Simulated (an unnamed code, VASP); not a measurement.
**CdTe: VASP beside the unnamed code**

```
CELL_PARAMETERS angstrom
0.00000 3.30943 3.30943
3.30943 0.00000 3.30943
3.30943 3.30943 0.00000
ATOMIC_POSITIONS crystal
Cd 0.00000 0.00000 0.00000
Te 0.25000 0.25000 0.25000
```

Alike in both runs: functional PBE; k mesh 8 × 8 × 8; occupations gaussian, width 0.02 eV; no spin polarisation.

The unnamed code relaxed the structure, and its values are those at the end. VASP's run is a single point on that final structure, the one shown.

|  | VASP | unnamed code |
| --- | --- | --- |
| version | VASP 6.6.1 | unnamed code |
| potentials or method | VASP PAW PBE potentials, release 64 (Cd, Te) | scalar-relativistic, plane waves, PAW |
| plane-wave cutoff (eV) | 500 | 420 |
| valence electrons in the cell | 18 | 36 |

|  | VASP | unnamed code | unnamed code less VASP |
| --- | --- | --- | --- |
| gap on the k mesh at the Fermi level (eV) | 0.58 | 0.58 | +0.001 |
| least direct gap on the mesh (eV) | 0.58 | 0.58 | +0.001 |
| pressure (GPa) | 0.1 | 0.0 | -0.10 |

VASP's potentials hold 18 valence electrons a cell and the unnamed code's 36, so a difference there can come from the potentials and not from the codes.

Neither program's run includes spin-orbit coupling.

How long it took:

- unnamed code: 17 s of wall time on 2 threads of an Intel Xeon Platinum 8375C (Ice Lake), started by `dft run input.yaml --threads 2 --pin off --max-ram 5120MiB --backend cpu --events-out ev --progress --plain --runs-dir out`.

Each time is that of a single run on a shared host, so it is rough. The unnamed code's time covers its whole relaxation, of 5 steps. The unnamed code was a development build.
